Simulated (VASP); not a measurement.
# BN (P6_3/mmc) in VASP: phonons with r2SCAN

Aim: the phonons of BN with r2SCAN.

All numbers are computed with VASP 6.6.1; they aren't measurements. Logs are shortened: lines on timing, memory, paths and dates and some standing lists are left out, and cuts for length are marked.

### Step 1. The cell of the first run

Symmetry: P6_3/mmc, No. 194, hexagonal system. The conventional cell has a = 2.501 Å, b = 2.501 Å, c = 6.887 Å, α = 90.00°, β = 90.00°, γ = 120.00°. Within 1.9 Å of B (site symmetry -6m2) lie 3 N at 1.44 Å. N (site symmetry -6m2) has 3 B at 1.44 Å within 1.9 Å.

### Step 2. Phonons, r2SCAN

INCAR

```
SYSTEM = BN
ALGO     = Normal         ! electronic algorithm
EDIFF    = 1E-8           ! SCF threshold, eV
ENCUT    = 520            ! plane-wave cutoff, eV
IBRION   = 6              ! ionic algorithm
ISIF     = 2              ! what is computed and relaxed
ISMEAR   = 0              ! smearing method
LASPH    = .TRUE.         ! aspherical terms in the spheres
LCHARG   = .FALSE.        ! write CHGCAR
LMIXTAU  = .TRUE.       
LREAL    = .FALSE.        ! projectors in reciprocal space
LWAVE    = .FALSE.        ! write WAVECAR
METAGGA  = R2SCAN         ! meta-GGA
NELM     = 80             ! most SCF steps
NFREE    = 2            
NSW      = 1              ! ionic steps
POTIM    = 0.015          ! step
PREC     = Accurate       ! precision mode
SIGMA    = 0.05           ! smearing width, eV
```

KPOINTS

```
k-points
0
G
  10 10 4
  0 0 0
```

POSCAR

```
BN
1.0
    2.5008899493      0.0000000000      0.0000000000
   -1.2504449746      2.1658342282      0.0000000000
    0.0000000000      0.0000000000      6.8871916437
B N
2 2
Direct
    0.3333333333      0.6666666667      0.2500000000
    0.6666666667      0.3333333333      0.7500000000
    0.3333333333      0.6666666667      0.7500000000
    0.6666666667      0.3333333333      0.2500000000
```

Potentials or basis: VASP PAW PBE potentials, release 64 (B, N).

Started as:

```bash
$ cat potpaw_PBE.64/B/POTCAR potpaw_PBE.64/N/POTCAR > POTCAR
$ mpirun -np 1 vasp_std > vasp.out
```

OUTCAR:

```text
SYSTEM = BN
   EDIFF = 1E-8
   ENCUT = 520
   IBRION = 6
   ISIF = 2
   ISMEAR = 0
   LASPH = .TRUE.
   LREAL = .FALSE.
   METAGGA = R2SCAN
   NELM = 80
   NFREE = 2
   NSW = 1
   POTIM = 0.015
   PREC = Accurate

 ion  position               nearest neighbor table
   1  0.333  0.667  0.250-   4 1.44   4 1.44   4 1.44
   2  0.667  0.333  0.750-   3 1.44   3 1.44   3 1.44
   3  0.333  0.667  0.750-   2 1.44   2 1.44   2 1.44
   4  0.667  0.333  0.250-   1 1.44   1 1.44   1 1.44

  LATTYP: Found a hexagonal cell.
 ALAT       =     2.5008899493
 C/A-ratio  =     2.7538963262

  Lattice vectors:

 A1 = (   2.5008899493,   0.0000000000,   0.0000000000)
 A2 = (  -1.2504449746,   2.1658342282,   0.0000000000)
 A3 = (   0.0000000000,   0.0000000000,   6.8871916437)

Analysis of symmetry for initial positions (statically):
=====================================================================
 Subroutine PRICEL returns:
 Original cell was already a primitive cell.

 Routine SETGRP: Setting up the symmetry group for a
 hexagonal supercell.

 Subroutine GETGRP returns: Found 24 space group operations
 (whereof 12 operations were pure point group operations)
 out of a pool of 24 trial point group operations.

The static configuration has the point symmetry D_3d.
 The point group associated with its full space group is D_6h.

Analysis of symmetry for dynamics (positions and initial velocities):
=====================================================================
 Subroutine PRICEL returns:
 Original cell was already a primitive cell.

 Routine SETGRP: Setting up the symmetry group for a
 hexagonal supercell.

 Subroutine GETGRP returns: Found 24 space group operations
 (whereof 12 operations were pure point group operations)
 out of a pool of 24 trial point group operations.

The dynamic configuration has the point symmetry D_3d.
 The point group associated with its full space group is D_6h.

 Subroutine INISYM returns: Found 24 space group operations
 (whereof 12 operations are pure point group operations),
 and found     1 'primitive' translations

----------------------------------------------------------------------------------------

                                     Primitive cell

  volume of cell :      37.3046

  direct lattice vectors                    reciprocal lattice vectors
     2.500889949  0.000000000  0.000000000     0.399857659  0.230857927  0.000000000
    -1.250444975  2.165834228  0.000000000     0.000000000  0.461715854  0.000000000
     0.000000000  0.000000000  6.887191644     0.000000000  0.000000000  0.145197063

  length of vectors
     2.500889949  2.500889949  6.887191644     0.461715854  0.461715854  0.145197063

  position of ions in fractional coordinates (direct lattice)
     0.333333333  0.666666667  0.250000000
     0.666666667  0.333333333  0.750000000
     0.333333333  0.666666667  0.750000000
     0.666666667  0.333333333  0.250000000

  ion indices of the primitive-cell ions
   primitive index   ion index
                 1           1
                 2           2
                 3           3
                 4           4

----------------------------------------------------------------------------------------

 KPOINTS: k-points

Automatic generation of k-mesh.
 Grid dimensions read from file:
 generate k-points for:   10   10    4
[... 70 lines left out ...]
   ISIF   =      2    stress and relaxation
   ISYM   =      2    0-nonsym 1-usesym 2-fastsym
   POTIM  = 0.0150    time-step for ionic-motion
   TEBEG  =    0.0;   TEEND  =   0.0 temperature during run
   PSTRESS=    0.0 pullay stress
   NELECT =      16.0000    total number of electrons
   NUPDOWN=      -1.0000    fix difference up-down
   EMIN   =  10.00;   EMAX   =-10.00  energy-range for DOS
   EFERMI =   0.00;   METHOD = LEGACY
   ISMEAR =     0;   SIGMA  =   0.05  broadening in eV -4-tet -1-fermi 0-gaus
   EFERMI_NEDOS =   21; number of points for ismear=-14 and -15
   IALGO  =     38    algorithm
   IMIX   =      4    mixing-type and parameters
     AMIX     =   0.40;   BMIX     =  1.00
     AMIX_MAG =   1.60;   BMIX_MAG =  1.00
  volume/ion in A,a.u.               =       9.33        62.94
  Fermi-wavevector in a.u.,A,eV,Ry     =   1.234604  2.333062 20.738623  1.524246
  Thomas-Fermi vector in A             =   2.369287
   LORBIT       =      0    0 simple, 1 ext, 2 COOP (PROOUT), +10 PAW based schemes
   METAGGA = R2SCAN    functional components
   LHFCALC =     F    Hartree Fock is set to
   AEXX    =    0.0000 exact exchange contribution
   IVDW    =     0    specifies the selected vdW correction
   LEPSILON=     F    determine dielectric tensor
   LRPA    =     F    only Hartree local field effects (RPA)
 finite differences with symmetry
 non-spin polarized calculation
 Gauss-broadening in eV      SIGMA  =   0.05
  energy-cutoff  :      520.00
  volume of cell :       37.30
 maximum number of plane-waves:      1034
 NGX is ok and might be reduce to    20

--------------------------------------- Ionic step        1  -------------------------------------------

 number of electron      16.0000000 magnetization

 Free energy of the ion-electron system (eV)
  ---------------------------------------------------
  ext. energy  EPLUGINS =         0.00000000
  ---------------------------------------------------
  free energy    TOTEN  =       -38.59611247 eV

  energy without entropy =      -38.59611247  energy(sigma->0) =      -38.59611247

------------------------ aborting loop because EDIFF is reached ----------------------------------------

  FORCE on cell =-STRESS in cart. coord.  units (eV):
  Direction    XX          YY          ZZ          XY          YZ          ZX
  --------------------------------------------------------------------------------------
  -------------------------------------------------------------------------------------
  Total        0.1651929      0.1651929     -0.0653744      0.0000000      0.0000000      0.0000000
  in kB        7.0947993      7.0947993     -2.8077357      0.0000000      0.0000000      0.0000000
  external PRESSURE =       3.7939543 kB  Pullay stress =       0.0000000 kB
[... 291 lines left out ...]
--------------------------------------- Ionic step        9  -------------------------------------------

 number of electron      15.9999999 magnetization

 Free energy of the ion-electron system (eV)
  ---------------------------------------------------
  ext. energy  EPLUGINS =         0.00000000
  ---------------------------------------------------
  free energy    TOTEN  =       -38.59447723 eV

  energy without entropy =      -38.59447723  energy(sigma->0) =      -38.59447723

 E-fermi :   2.0535     XC(G=0): -10.4996

 val. band max:        1.7552846098   @ k =   0.3000   0.3000   0.0000
 cond. band min:       6.6675536602   @ k =   0.5000   0.0000   0.0000
 fundamental gap:      4.9122690504
 Fermi energy:         2.0534744775

 k-point     1 :       0.0000    0.0000    0.0000
  band No.  band energies     occupation
      1     -17.0444      2.00000
      2     -16.8260      2.00000
      3      -4.5042      2.00000
      4      -2.6749      2.00000
      5       0.3905      2.00000
      6       0.3905      2.00000
      7       0.4172      2.00000
      8       0.4172      2.00000
      9       7.1209      0.00000
     10      12.3225      0.00000
     11      14.0830      0.00000
     12      14.0830      0.00000
[... 331 lines left out ...]
 k-point    24 :       0.4000    0.1000    0.2500
  band No.  band energies     occupation
      1     -13.8136      2.00000
      2     -13.7597      2.00000
      3      -7.1853      2.00000
      4      -7.1443      2.00000
      5      -3.0653      2.00000
      6      -3.0284      2.00000
      7       0.4102      2.00000
      8       1.0754      2.00000
      9       7.1415      0.00000
     10       7.8973      0.00000
     11      12.7336      0.00000
     12      13.3534      0.00000

 [... further k-points ...]
[... 5 lines left out ...]
  --------------------------------------------------------------------------------------
  -------------------------------------------------------------------------------------
  Total        0.1644366      0.1644366     -0.0687836      0.0000000      0.0000000     -0.0000000
  in kB        7.0623140      7.0623140     -2.9541546      0.0000000      0.0000000     -0.0000000
  external PRESSURE =       3.7234912 kB  Pullay stress =       0.0000000 kB
[... 19 lines left out ...]
  FREE ENERGIE OF THE ION-ELECTRON SYSTEM (eV)
  ---------------------------------------------------
  free  energy   TOTEN  =       -38.5944772342 eV

  energy  without entropy=      -38.5944772342  energy(sigma->0) =      -38.59447723

 INTERNAL STRAIN TENSORS FROM DISPLACED ATOMS
 ============================================

 INTERNAL STRAIN TENSOR FOR ION    1 for displacements in x,y,z  (eV/Angst):
          X           Y           Z          XY          YZ          ZX
  --------------------------------------------------------------------------------
  x    -0.00000     0.00000     0.00000   -12.03520     0.00000     0.00000
  y   -12.03520    12.03520    -0.00000     0.00000     0.00000     0.00000
  z    -0.00000     0.00000     0.00000    -0.00000     0.00000     0.00000

 INTERNAL STRAIN TENSOR FOR ION    4 for displacements in x,y,z  (eV/Angst):
          X           Y           Z          XY          YZ          ZX
  --------------------------------------------------------------------------------
  x     0.00000    -0.00000    -0.00000    12.16615     0.00000     0.00000
  y    12.16615   -12.16615     0.00000    -0.00000     0.00000     0.00000
  z     0.00000     0.00000    -0.00000     0.00000     0.00000    -0.00000

 Eigenvectors and eigenvalues of the dynamical matrix
 ----------------------------------------------------

   1 f  =   40.929780 THz   257.169391 2PiTHz 1365.270496 cm-1   169.271892 meV
             X         Y         Z           dx          dy          dz
     -0.000000  1.443889  1.721798     0.238918    0.474199   -0.000000
      1.250445  0.721945  5.165394    -0.238918   -0.474199   -0.000000
     -0.000000  1.443889  5.165394     0.210110    0.417022   -0.000000
      1.250445  0.721945  1.721798    -0.210110   -0.417022    0.000000
[... 71 lines left out ...]
  12 f/i=    0.003429 THz     0.021547 2PiTHz    0.114387 cm-1     0.014182 meV
             X         Y         Z           dx          dy          dz
     -0.000000  1.443889  1.721798     0.000000   -0.000000    0.466831
      1.250445  0.721945  5.165394     0.000000   -0.000000    0.466831
     -0.000000  1.443889  5.165394     0.000000   -0.000000    0.531101
      1.250445  0.721945  1.721798     0.000000   -0.000000    0.531101

 ELASTIC MODULI CONTR FROM IONIC RELAXATION (kBar)
 Direction    XX          YY          ZZ          XY          YZ          ZX
 --------------------------------------------------------------------------------
 XX        -309.8250    309.8250     -0.0000     -0.0000      0.0000      0.0000
 YY         309.8250   -309.8250      0.0000     -0.0000     -0.0000     -0.0000
 ZZ          -0.0000      0.0000     -0.0000      0.0000      0.0000      0.0000
 XY          -0.0000     -0.0000      0.0000   -309.8250      0.0000      0.0000
 YZ           0.0000     -0.0000      0.0000      0.0000     -0.0000     -0.0000
 ZX           0.0000     -0.0000      0.0000      0.0000     -0.0000     -0.0000
 --------------------------------------------------------------------------------
```

Run time: 29 min. Hardware: 1 thread of Intel Xeon 8481C, shared host; peak memory 0.27 GiB.

What came out:

- Highest phonon frequency at Γ, LO-TO splitting left out: 1365 cm⁻¹

Phonon frequencies in cm⁻¹ (negative: imaginary):
```csv
q point,frequencies
"(0.000, 0.000, 0.000)",0 0 0 38 38 93 774 825 1365 1365 1365 1365
```

Caveat: the PAW data sets were made with another functional, which shifts forces and pressure a little.
